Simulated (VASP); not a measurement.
# TiNiO2 (R-3m) in VASP: single point with PBE

Aim: the single point of TiNiO2 with PBE.

All numbers are computed with VASP 6.6.1; they aren't measurements. Logs are shortened: lines on timing, memory, paths and dates and some standing lists are left out, and cuts for length are marked.

## 1. The cell of the first run

Symmetry: R-3m, No. 166, trigonal system. Conventional cell: a = 2.976 Å, b = 2.976 Å, c = 17.112 Å, α = 90.00°, β = 90.00°, γ = 120.00°. Ti (site symmetry -3m) has 2 O at 1.85 Å within 2.5 Å. Within 2.5 Å of O (site symmetry 3m) lie 1 Ti at 1.85 Å and 3 Ni at 1.99 Å. Ni (site symmetry -3m) has 6 O at 1.99 Å within 2.6 Å.

## 2. Single point, PBE

POSCAR reads:

```
TiNiO2
1.0
    2.9755118800      0.0000000000      0.0000000000
   -1.4877554400      2.5768689800      0.0000000000
    0.0000000000     -1.7179089800      5.7040487900
Ti O Ni
1 2 1
Direct
    0.0000000000      0.0000000000      0.0000000000
    0.1079200000      0.2158400000      0.3237600000
    0.8920800000      0.7841600000      0.6762400000
    0.5000000000      0.0000000000      0.5000000000
```

INCAR.step1 reads:

```
  ALGO = Normal
  EDIFF = 1E-6
  ENCUT = 520
  GGA = PE
  GGA_COMPAT = False
  ISIF = 2
  ISMEAR = -1
  LASPH = True
  LCHARG = True
  LMAXMIX = 4
  LORBIT = 11
  LREAL = False
  LWAVE = False
  NBANDS = 29
  NEDOS = 2001
  NELM = 120
  PREC = Accurate
  SIGMA = 0.1
```

KPOINTS.step1 reads:

```
k-points
0
Gamma
  10 10 10
```

INCAR.step2 reads:

```
  ALGO = Normal
  EDIFF = 1E-6
  ENCUT = 520
  GGA = PE
  GGA_COMPAT = False
  ICHARG = 11
  ISIF = 2
  ISMEAR = -5
  LASPH = True
  LCHARG = False
  LMAXMIX = 4
  LORBIT = 10
  LREAL = False
  LWAVE = False
  NBANDS = 29
  NEDOS = 1001
  NELM = 120
  PREC = Accurate
  SIGMA = 0.1
```

KPOINTS.step2 reads:

```
k-points
0
Gamma
  15 15 15
```

Potentials or basis: VASP PAW PBE potentials, release 64 (Ti_sv, O, Ni_sv_GW).

The run is started by

```
$ cat potpaw_PBE.64/Ti_sv/POTCAR potpaw_PBE.64/O/POTCAR potpaw_PBE.64/Ni_sv_GW/POTCAR > POTCAR
$ cp INCAR.step1 INCAR
$ cp KPOINTS.step1 KPOINTS
$ mpirun -np 1 vasp_std > vasp.out
$ cp INCAR.step2 INCAR
$ cp KPOINTS.step2 KPOINTS
$ mpirun -np 1 vasp_std > vasp.out
```

OUTCAR:

```text
EDIFF = 1E-6
   ENCUT = 520
   GGA = PE
   ICHARG = 11
   ISIF = 2
   ISMEAR = -5
   LASPH = True
   LORBIT = 10
   LREAL = False
   NELM = 120
   PREC = Accurate

 ion  position               nearest neighbor table
   1  0.000  0.000  0.000-   2 1.85   3 1.85
   2  0.108  0.216  0.324-   1 1.85   4 1.99   4 1.99   4 1.99
   3  0.892  0.784  0.676-   1 1.85   4 1.99   4 1.99   4 1.99
   4  0.500  0.000  0.500-   2 1.99   3 1.99   2 1.99   3 1.99   2 1.99   3 1.99

  LATTYP: Found a trigonal (rhomboedric) cell.
 ALAT       =     5.9571288271
 COS(alpha) =     0.8752560843

  Lattice vectors:

 A1 = (  -0.0000000000,  -1.7179089800,   5.7040487900)
 A2 = (   1.4877564400,   0.8589600000,   5.7040487900)
 A3 = (  -1.4877554400,   0.8589600000,   5.7040487900)

Analysis of symmetry for initial positions (statically):
=====================================================================
 Subroutine PRICEL returns:
 Original cell was already a primitive cell.

 Routine SETGRP: Setting up the symmetry group for a
 trigonal (rhombohedral) supercell.

 Subroutine GETGRP returns: Found 12 space group operations
 (whereof 12 operations were pure point group operations)
 out of a pool of 12 trial point group operations.

The static configuration has the point symmetry D_3d.

Analysis of symmetry for dynamics (positions and initial velocities):
=====================================================================
 Subroutine PRICEL returns:
 Original cell was already a primitive cell.

 Routine SETGRP: Setting up the symmetry group for a
 trigonal (rhombohedral) supercell.

 Subroutine GETGRP returns: Found 12 space group operations
 (whereof 12 operations were pure point group operations)
 out of a pool of 12 trial point group operations.

The dynamic configuration has the point symmetry D_3d.

 Subroutine INISYM returns: Found 12 space group operations
 (whereof 12 operations are pure point group operations),
 and found     1 'primitive' translations

----------------------------------------------------------------------------------------

                                     Primitive cell

  volume of cell :      43.7358

  direct lattice vectors                    reciprocal lattice vectors
     2.975511880  0.000000000  0.000000000     0.336076628  0.194033859  0.058437878
    -1.487755440  2.576868980  0.000000000     0.000000000  0.388067848  0.116875796
     0.000000000 -1.717908980  5.704048790     0.000000000  0.000000000  0.175314068

  length of vectors
     2.975511880  2.975511719  5.957128827     0.392443148  0.405285833  0.175314068

  position of ions in fractional coordinates (direct lattice)
     0.000000000  0.000000000  0.000000000
     0.107920000  0.215840000  0.323760000
     0.892080000  0.784160000  0.676240000
     0.500000000  1.000000000  0.500000000

  ion indices of the primitive-cell ions
   primitive index   ion index
                 1           1
                 2           2
                 3           3
                 4           4

----------------------------------------------------------------------------------------

 KPOINTS: k-points

Automatic generation of k-mesh.
 Grid dimensions read from file:
 generate k-points for:   15   15   15

 Generating k-lattice:

  Cartesian coordinates                     Fractional coordinates (reciprocal lattice)
     0.022405109  0.012935591  0.003895859     0.066666667  0.000000000  0.000000000
     0.000000000  0.025871190  0.007791720     0.000000000  0.066666667 -0.000000000
     0.000000000  0.000000000  0.011687605     0.000000000  0.000000000  0.066666667

  Length of vectors
     0.026162877  0.027019056  0.011687605

  Shift w.r.t. Gamma in fractional coordinates (k-lattice)
     0.000000000  0.000000000  0.000000000

 TETIRR: Found   4998 inequivalent tetrahedra from    20250

 Subroutine IBZKPT returns following result:
 ===========================================

 Found    344 irreducible k-points:

 Following reciprocal coordinates:
            Coordinates               Weight
  0.000000  0.000000  0.000000      1.000000
  0.066667  0.000000 -0.000000      6.000000
  0.133333  0.000000 -0.000000      6.000000
  0.200000  0.000000  0.000000      6.000000
  0.266667  0.000000 -0.000000      6.000000
  0.333333  0.000000 -0.000000      6.000000
[... 16 lines left out ...]
  0.000000  0.133333 -0.000000      6.000000
  0.066667  0.133333  0.000000     12.000000
 [... further k-points ...]
   k-points           NKPTS =    344   k-points in BZ     NKDIM =    344   number of bands    NBANDS=     29
   number of dos      NEDOS =   1001   number of ions     NIONS =      4
   total plane-waves  NPLWV =  27648
   dimension x,y,z NGX =    24 NGY =   24 NGZ =   48
   dimension x,y,z NGXF=    48 NGYF=   48 NGZF=   96
   ions per type =               1   2   1
   NGX,Y,Z   is equivalent  to a cutoff of  13.41, 13.41, 13.40 a.u.
   NGXF,Y,Z  is equivalent  to a cutoff of  26.82, 26.82, 26.79 a.u.
 SYSTEM =  unknown system
   PREC   = accura    normal or accurate (medium, high low for compatibility)
   ISTART =      0    job   : 0-new  1-cont  2-samecut
   ICHARG =     11    charge: 1-file 2-atom 10-const
   ISPIN  =      1    spin polarized calculation?
   LNONCOLLINEAR =      F non collinear calculations
   LSORBIT =      F    spin-orbit coupling
   LASPH  =      T    aspherical Exc in radial PAW
   ENCUT  =  520.0 eV  38.22 Ry    6.18 a.u.   5.53  5.53 11.08*2*pi/ulx,y,z
   NELM   =    120;   NELMIN=  2; NELMDL=  0     # of ELM steps
   EDIFF  = 0.1E-05   stopping-criterion for ELM
   LREAL  =      F    real-space projection
   EDIFFG = 0.1E-04   stopping-criterion for IOM
   NSW    =      0    number of steps for IOM
   IBRION =     -1    ionic relax: 0-MD 1-quasi-New 2-CG
   NFREE  =      0    steps in history (QN), initial steepest desc. (CG)
   ISIF   =      2    stress and relaxation
   ISYM   =      2    0-nonsym 1-usesym 2-fastsym
   POTIM  = 0.5000    time-step for ionic-motion
   TEBEG  =    0.0;   TEEND  =   0.0 temperature during run
   PSTRESS=    0.0 pullay stress
   NELECT =      42.0000    total number of electrons
   NUPDOWN=      -1.0000    fix difference up-down
   EMIN   =  10.00;   EMAX   =-10.00  energy-range for DOS
   EFERMI =   0.00;   METHOD = LEGACY
   ISMEAR =    -5;   SIGMA  =   0.10  broadening in eV -4-tet -1-fermi 0-gaus
   EFERMI_NEDOS =   21; number of points for ismear=-14 and -15
   IALGO  =     38    algorithm
   IMIX   =      4    mixing-type and parameters
     AMIX     =   0.40;   BMIX     =  1.00
     AMIX_MAG =   1.60;   BMIX_MAG =  1.00
  volume/ion in A,a.u.               =      10.93        73.79
  Fermi-wavevector in a.u.,A,eV,Ry     =   1.615147  3.052186 35.493536  2.608701
  Thomas-Fermi vector in A             =   2.709942
   LORBIT       =     10    0 simple, 1 ext, 2 COOP (PROOUT), +10 PAW based schemes
   GGA     = PE    functional components
   LHFCALC =     F    Hartree Fock is set to
   AEXX    =    0.0000 exact exchange contribution
   IVDW    =     0    specifies the selected vdW correction
   LEPSILON=     F    determine dielectric tensor
   LRPA    =     F    only Hartree local field effects (RPA)
 non-spin polarized calculation
 Fermi weights with tetrahedron method with Bloechl corrections
  energy-cutoff  :      520.00
  volume of cell :       43.74
 maximum number of plane-waves:      1215
 NGX is ok and might be reduce to    24

 number of electron      42.0000011 magnetization

 Free energy of the ion-electron system (eV)
  ---------------------------------------------------
  ext. energy  EPLUGINS =         0.00000000
  ---------------------------------------------------
  free energy    TOTEN  =       -28.37780645 eV

  energy without entropy =      -28.37780645  energy(sigma->0) =      -28.37780645

 E-fermi :   6.9752     XC(G=0): -11.9560

 val. band max:        6.9922728623   @ k =   0.0000   0.1333   0.0667
 cond. band min:       6.9544240141   @ k =  -0.3333   0.2000   0.0667
 fundamental gap:     -0.0378488482
 Fermi energy:         6.9752446107

 k-point     1 :       0.0000    0.0000    0.0000
  band No.  band energies     occupation
      1     -96.6658      2.00000
      2     -57.1025      2.00000
      3     -57.1025      2.00000
      4     -57.0198      2.00000
      5     -50.1338      2.00000
      6     -26.6668      2.00000
[... 21 lines left out ...]
     28      12.1666      0.00000
     29      16.6334      0.00000

 k-point     2 :       0.0667    0.0000   -0.0000
  band No.  band energies     occupation
      1     -96.6656      2.00000
      2     -57.1031      2.00000
      3     -57.1024      2.00000
      4     -57.0195      2.00000
      5     -50.1312      2.00000
      6     -26.6640      2.00000
[... 21 lines left out ...]
     28      12.4600      0.00000
     29      16.6225      0.00000

 k-point     3 :       0.1333    0.0000   -0.0000
  band No.  band energies     occupation
      1     -96.6654      2.00000
      2     -57.1058      2.00000
      3     -57.1031      2.00000
      4     -57.0191      2.00000
      5     -50.1238      2.00000
      6     -26.6559      2.00000
[... 21 lines left out ...]
     28      13.1417      0.00000
     29      16.5867      0.00000

 k-point     4 :       0.2000    0.0000    0.0000
  band No.  band energies     occupation
      1     -96.6649      2.00000
      2     -57.1096      2.00000
      3     -57.1040      2.00000
      4     -57.0184      2.00000
      5     -50.1129      2.00000
      6     -26.6439      2.00000
[... 21 lines left out ...]
     28      13.9942      0.00000
     29      16.5124      0.00000

 k-point     5 :       0.2667    0.0000   -0.0000
  band No.  band energies     occupation
      1     -96.6645      2.00000
      2     -57.1146      2.00000
      3     -57.1051      2.00000
      4     -57.0175      2.00000
      5     -50.1004      2.00000
      6     -26.6302      2.00000
[... 21 lines left out ...]
     28      14.8000      0.00000
     29      16.3903      0.00000
[... 510 lines left out ...]
     28      13.6480      0.00000
     29      16.5625      0.00000

 k-point    22 :      -0.1333    0.0667    0.0000
  band No.  band energies     occupation
      1     -96.6655      2.00000
      2     -57.1051      2.00000
      3     -57.1029      2.00000
      4     -57.0192      2.00000
      5     -50.1262      2.00000
      6     -26.6585      2.00000
[... 21 lines left out ...]
     28      12.8804      0.00000
     29      16.6108      0.00000

 k-point    23 :       0.0000    0.1333   -0.0000
  band No.  band energies     occupation
      1     -96.6654      2.00000
      2     -57.1058      2.00000
      3     -57.1030      2.00000
      4     -57.0191      2.00000
      5     -50.1238      2.00000
      6     -26.6560      2.00000
[... 21 lines left out ...]
     28      13.3160      0.00000
     29      16.5496      0.00000

 k-point    24 :       0.0667    0.1333    0.0000
  band No.  band energies     occupation
      1     -96.6651      2.00000
      2     -57.1082      2.00000
      3     -57.1038      2.00000
      4     -57.0187      2.00000
      5     -50.1171      2.00000
      6     -26.6487      2.00000
[... 21 lines left out ...]
     28      13.8480      0.00000
     29      16.5240      0.00000

 [... further k-points ...]

------------------------ aborting loop because EDIFF is reached ----------------------------------------

  FORCE on cell =-STRESS in cart. coord.  units (eV):
  Direction    XX          YY          ZZ          XY          YZ          ZX
  --------------------------------------------------------------------------------------
  -------------------------------------------------------------------------------------
  Total        7.0192290      7.0192296      9.4788735      0.0000014      0.0000061      0.0000006
  in kB      257.1359126    257.1359331    347.2402424      0.0000499      0.0002236      0.0000203
  external PRESSURE =     287.1706961 kB  Pullay stress =       0.0000000 kB

 VOLUME and BASIS-vectors are now :
 -----------------------------------------------------------------------------
  energy-cutoff  :      520.00
  volume of cell :       43.74
      direct lattice vectors                 reciprocal lattice vectors
     2.975511880  0.000000000  0.000000000     0.336076628  0.194033859  0.058437878
    -1.487755440  2.576868980  0.000000000     0.000000000  0.388067848  0.116875796
     0.000000000 -1.717908980  5.704048790     0.000000000  0.000000000  0.175314068

 POSITION                                       TOTAL-FORCE (eV/Angst)
 -----------------------------------------------------------------------------------
      0.00000      0.00000      0.00000        -0.000000      0.000000      0.000000
      0.00000      0.00000      1.84674         0.000000      0.000000      0.723519
      1.48776      0.85896      3.85731        -0.000000     -0.000000     -0.723519
      1.48776     -0.85895      2.85202         0.000000      0.000000      0.000000
 -----------------------------------------------------------------------------------
    total drift:                                0.000000      0.000000      0.000000

  FREE ENERGIE OF THE ION-ELECTRON SYSTEM (eV)
  ---------------------------------------------------
  free  energy   TOTEN  =       -28.3778064498 eV

  energy  without entropy=      -28.3778064498  energy(sigma->0) =      -28.37780645

 total charge

# of ion       s       p       d       f       tot
--------------------------------------------------
    1        2.259   6.182   1.942   0.000  10.382
    2        1.581   3.441   0.000   0.000   5.021
    3        1.581   3.441   0.000   0.000   5.021
    4        2.168   6.295   7.820   0.013  16.296
--------------------------------------------------
tot          7.588  19.358   9.762   0.013  36.721
```

Run time: 6.2 min. Hardware: 1 thread of Intel Xeon Platinum 8488C (Sapphire Rapids), shared host; peak memory 0.59 GiB.

Results:

```
Valence electrons inside the program's atomic spheres : Ti 10.38; O 5.02; Ni 16.30
```

Levels at points of the mesh, in eV from the Fermi level:
```tsv
k point	band 18	band 19	band 20	band 21	band 22	band 23	band 24	band 25
(0.00, 0.00, 0.00)	-1.92	-1.92	-1.26	0.09	0.09	0.77	0.77	3.25
```

Caveat: the run has no spin polarisation; semilocal functionals often make such compounds metallic where correlation or magnetic order opens a gap, which also shifts bond lengths. Spin polarisation is off, so any magnetic state and its effect on volume and gap are missing.
